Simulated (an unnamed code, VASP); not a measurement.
**One calculation of SnSe, two programs**

Contents of POSCAR:

```
SnSe
1.0
    4.0717900818      0.0000000000      0.0000000000
    0.0000000000      4.5003995640      0.0000000000
    0.0000000000      0.0000000000     10.9898489716
Sn Se
2 2
Direct
    0.5000000000      0.0000000000      0.3713940265
    0.0000000000      0.5000000000      0.6286059735
    0.5000000000      0.0000000000      0.6150878825
    0.0000000000      0.5000000000      0.3849121175
```

INCAR.step1

```
SYSTEM = SnSe
  ALGO = Normal
  EDIFF = 1E-4
  ENCUT = 520
  GGA = PE
  ISMEAR = 0
  LASPH = .TRUE.
  LCHARG = .FALSE.
  LREAL = .FALSE.
  LWAVE = .TRUE.
  NBANDS = 28
  NELM = 60
  PREC = Accurate
  SIGMA = 0.05
```

File INCAR.step2:

```
SYSTEM = SnSe
  ALGO = Normal
  EDIFF = 1E-6
  ENCUT = 520
  ISIF = 2
  ISMEAR = 0
  ISTART = 1
  LASPH = .TRUE.
  LCHARG = .FALSE.
  LMIXTAU = .TRUE.
  LREAL = .FALSE.
  LWAVE = .FALSE.
  METAGGA = R2SCAN
  NBANDS = 28
  NELM = 60
  PREC = Accurate
  SIGMA = 0.05
```

KPOINTS

```
k-points
0
G
  6 6 4
  0 0 0
```

Input for the unnamed code:

```yaml
crystal:
  lattice:
    - [4.0717900818, 0.0, 0.0]
    - [0.0, 4.500399564, 0.0]
    - [0.0, 0.0, 10.9898489716]
  atoms:
    - { symbol: Sn, position: [0.5, 0.0, 0.3713940265] }
    - { symbol: Sn, position: [0.0, 0.5, 0.6286059735] }
    - { symbol: Se, position: [0.5, 0.0, 0.6150878825] }
    - { symbol: Se, position: [0.0, 0.5, 0.3849121175] }
basis:
  ecutwfc: 500
kpoints:
  mp_grid: { grid: [6, 6, 4] }
hamiltonian:
  xc: r2scan
scf:
  occupations: { method: gaussian, width: 0.05 }
output:
  forces: true
  stress: true
  eigenvalues: true
```

Change from the starting cell: strain -0.0500 x Voigt [1, -1, 0, 0, 0, 0], atoms carried along.

Alike in both runs: task single point; functional r2SCAN; k mesh 6 × 6 × 4; occupations gaussian, width 0.05 eV; no spin polarisation.

|  | VASP | unnamed code |
| --- | --- | --- |
| version | VASP 6.6.1 | unnamed code |
| potentials or method | VASP PAW PBE potentials, release 64 (Sn_d, Se) | scalar-relativistic, plane waves, PAW |
| plane-wave cutoff (eV) | 520 | 500 |
| valence electrons in the cell | 40 | 60 |

|  | VASP | unnamed code | unnamed code less VASP |
| --- | --- | --- | --- |
| gap on the k mesh at the Fermi level (eV) | 1.21 | 1.22 | +0.003 |
| least direct gap on the mesh (eV) | 1.62 | 1.62 | +0.006 |
| rms of the force components (eV/Å) | 0.007 | 0.015 | +0.0082 |

VASP's potentials were made for PBE, not for r2SCAN. Atom by atom the forces differ by 0.008 eV/Å (rms over components). With one functional, cell and mesh, what is left measures potentials, basis and numerics. VASP's potentials hold 40 valence electrons a cell and the unnamed code's 60, so a difference there can come from the potentials and not from the codes.

Run times:

- unnamed code: 26 s of wall time on 1 thread of an Intel Xeon Platinum 8488C (Sapphire Rapids), started by `dft run input.yaml --threads 1 --pin off --max-ram 2560MiB --backend cpu --events-out ev --progress --plain --runs-dir out`.

Each run was timed once on a host shared with other jobs, which can slow it. A run may also have computed things that aren't shown. The unnamed code was a development build. These times show the scale of the cost.
